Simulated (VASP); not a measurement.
Set up this calculation in VASP 6.6.1, as the native input.

* Task: relaxation of cell and atoms
* Functional: PBE
* Potentials or basis: VASP PAW PBE potentials, release 64 (Te, F)
* Cutoff: 600 eV
* k mesh: 18 × 18 × 18
* Occupations: gaussian, width 0.1 eV
* Spin: no spin polarisation
* Dipole correction: no
* Further INCAR settings: ALGO = Normal; EDIFF = 1e-07; IBRION = 2; EDIFFG = -0.01; NSW = 100; ISIF = 3

The structure of TeF lies in POSCAR:

```
TeF
1.0
    0.0000000000      2.7536025823      2.7536025823
    2.7536025823      0.0000000000      2.7536025823
    2.7536025823      2.7536025823      0.0000000000
Te F
1 1
Direct
    0.0000000000      0.0000000000      0.0000000000
    0.5000000000      0.5000000000      0.5000000000
```

The cell was generated, and may not be a known phase.

These files were run (other wordings do the same):

INCAR

```
SYSTEM = TeF
PREC = Accurate ; ENCUT = 600
EDIFF = 1E-7 ; ISMEAR = 0
SIGMA = 0.1 ; LREAL = .FALSE.
LASPH = .TRUE. ; NELM = 100
ALGO = Normal ; ISIF = 3
LWAVE = .FALSE. ; LCHARG = .FALSE.
GGA = PE ; IBRION = 2
NSW = 100 ; EDIFFG = -0.01
```

KPOINTS

```
Automatic mesh
0
G
  18 18 18
  0 0 0
```

Potentials or basis: VASP PAW PBE potentials, release 64 (Te, F).

Launch:

```sh
$ cat potpaw_PBE.64/Te/POTCAR potpaw_PBE.64/F/POTCAR > POTCAR
$ mpirun -np 1 vasp_std > vasp.out
```

It gave:

| Item | Value |
| --- | --- |
| Relaxed volume | 20.56 Å³/atom |
| Relaxed cell | a = 3.874 Å, b = 3.874 Å, c = 3.874 Å, α = 60.00°, β = 60.00°, γ = 60.00° |
| Space group after relaxing (to 0.1 Å) | Fm-3m (No. 225) |
| Energy gained by relaxing | 0.9 meV/atom |
| Ionic steps | 2 |
| Pressure after relaxing | -0.1 GPa |
| Band gap on the k mesh | zero (an odd number of electrons rules out a gap without spin polarisation) |

Caveat: spin-orbit coupling is left out, which moves the levels of the heavy elements; an odd number of electrons without spin polarisation forces a metal; a magnetic or distorted state may lie lower.

It took 2.3 min on 1 thread of Intel(R) Xeon(R) Platinum 8488C (Sapphire Rapids), with other jobs on the host, peak memory 0.26 GiB.
